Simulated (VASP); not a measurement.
Runs of VASP 6.6.1 on AcSe. The structure is that of space group P4_2/mmc (No. 131), or close to it. The cells are those of the table. 

```tsv
task	cell	k mesh	cutoff (eV)	gap on the mesh (eV)	pressure (GPa)
relaxation of shape and atoms at fixed volume	relaxed from a = 4.666, b = 4.666, c = 7.707 Å, 4 atoms	8 × 8 × 4	600	none	-0.4
single point	a = 5.184, b = 5.184, c = 6.454 Å, 4 atoms	4 × 4 × 4	520	none	-0.2
single point	a = 4.602, b = 4.602, c = 7.835 Å, 4 atoms	8 × 8 × 4	520	none	(a)
single point	a = 4.619, b = 4.619, c = 7.865 Å, 4 atoms	8 × 8 × 4	520	none	-0.4
```

Alike in all rows: level PBEsol; potentials or basis VASP PAW PBE potentials, release 64 (Ac, Se); no spin polarisation; smearing gaussian 0.05 eV.

Fill in the values left out.

(a) 0.0.

Caveats: the PAW data sets were made with another functional, which shifts forces and pressure a little; spin-orbit coupling is left out, which moves the levels of the heavy elements; the stress differs along the axes, from -3 to 6 GPa (at least some runs).

A k mesh can miss the band edges, and the runs leave out spin-orbit coupling on Ac, Se.

A gap of «none» marks levels without a gap at the run's occupations.

Wall times with 4 atoms in the input: PBEsol single point (3 runs), 72 s to 2.1 min each; PBEsol cell relaxation, 4.2 min. They ran on one MPI rank of Intel Xeon Platinum 8488C (Sapphire Rapids). Launch command: `mpirun -np 1 vasp_std > vasp.out`. This isn't a like-for-like benchmark. The hosts were shared with other jobs, which can slow a run.
